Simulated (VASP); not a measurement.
Input of a VASP 6.6.1 run:

INCAR

```
SYSTEM = SnO
PREC = Accurate
ENCUT = 1340
EDIFF = 1E-6
ISMEAR = -1
SIGMA = 0.05
LREAL = .FALSE.
LASPH = .TRUE.
NELM = 120
ALGO = Normal
ISIF = 2
LWAVE = .FALSE.
LCHARG = .TRUE.
GGA = LIBXC
LIBXC1 = GGA_X_B88
LIBXC2 = GGA_C_PBE
LELF = .TRUE.
LVHAR = .TRUE.
NBANDS = 28
GGA_COMPAT = .FALSE.
```

Contents of KPOINTS:

```
regular mesh
0
G
  7 7 6
  0 0 0
```

The input POSCAR:

```
SnO
1.0
    3.8136952200      0.0000000000      0.0000000000
    0.0000000000      3.8136952200      0.0000000000
    0.0000000000      0.0000000000      4.8869133000
Sn O
2 2
Direct
    0.5000000000      0.0000000000      0.7646261400
    0.0000000000      0.5000000000      0.2353738600
    0.0000000000      0.0000000000      0.0000000000
    0.5000000000      0.5000000000      0.0000000000
```

Potentials or basis: VASP PAW PBE potentials, release 64 (Sn_d, O_h).

Launch:

```sh
$ cat potpaw_PBE.64/Sn_d/POTCAR potpaw_PBE.64/O_h/POTCAR > POTCAR
$ mpirun -np 1 vasp_std > vasp.out
```

Question: Predict the pressure.

Answer: 3.5 GPa.

Question: What does it give for the band gap on the k mesh?

Answer: 0.40 eV (least direct gap 2.06 eV).

Stress tensor (GPa, compression positive):
```
3.75 0.00 0.00
0.00 3.75 0.00
0.00 0.00 2.89
```

Caveat: the cell stands under pressure; semilocal functionals underestimate gaps, and a narrow one can read as zero; the PAW data sets were made with another functional, which shifts forces and pressure a little; spin-orbit coupling is left out, which moves the levels of the heavy elements. A k mesh can miss the band edges.

Time and hardware: the VASP run behind this (4 atoms in its input) took 6.7 min of wall time on one MPI rank of AMD EPYC 7R43 (Zen 3). The host was shared with other jobs, which can slow a run.
